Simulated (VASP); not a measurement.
Write the native input for VASP 6.6.1 that does the following.

| Item | Value |
| --- | --- |
| Task | relaxation of shape and atoms at fixed volume |
| Functional | PBEsol |
| Potentials or basis | VASP PAW PBE potentials, release 64 (Ra_sv, S) |
| Cutoff | 600 eV |
| k mesh | 6 × 6 × 2 |
| Occupations | gaussian, width 0.05 eV |
| Spin | no spin polarisation |
| Dipole correction | no |
| Further INCAR settings | ALGO = Fast; EDIFF = 1e-06; IBRION = 2; EDIFFG = -0.01; NSW = 60; ISIF = 4 |

The structure of RaS lies in POSCAR:

```
RaS
1.0
    5.1787113196      0.0000000000      0.0000000000
   -2.5893556598      4.4848955616      0.0000000000
    0.0000000000      0.0000000000     15.1349778230
Ra S
2 2
Direct
    0.3333333333      0.6666666667      0.2500000000
    0.6666666667      0.3333333333      0.7500000000
    0.3333333333      0.6666666667      0.7500000000
    0.6666666667      0.3333333333      0.2500000000
```

One way to write it, as run:

INCAR

```
PREC = Accurate
ENCUT = 600
EDIFF = 1E-6
ISMEAR = 0
SIGMA = 0.05
LREAL = False
LASPH = True
NELM = 100
ALGO = Fast
ISIF = 4
LWAVE = False
LCHARG = False
GGA = PS
IBRION = 2
NSW = 60
EDIFFG = -0.01
```

KPOINTS

```
regular mesh
0
Gamma
  6 6 2
```

Potentials or basis: VASP PAW PBE potentials, release 64 (Ra_sv, S).

Command:

```sh
$ cat potpaw_PBE.64/Ra_sv/POTCAR potpaw_PBE.64/S/POTCAR > POTCAR
$ mpirun -np 1 vasp_std > vasp.out
```

Results of the run:

- Energy gained by relaxing: 1.8 meV/atom
- Ionic steps: 3
- Pressure after relaxing: -0.1 GPa
- Band gap on the k mesh: 1.69 eV (least direct gap 2.13 eV)

Caveat: the relaxation moved the vacuum too, so the length across it says nothing of the material; the PAW data sets were made with another functional, which shifts forces and pressure a little; spin-orbit coupling is left out, which moves the levels of the heavy elements.

Run time: 4.8 min on 1 thread of AMD EPYC 9R45 (Zen 5), with other jobs on the host, peak memory 0.55 GiB.
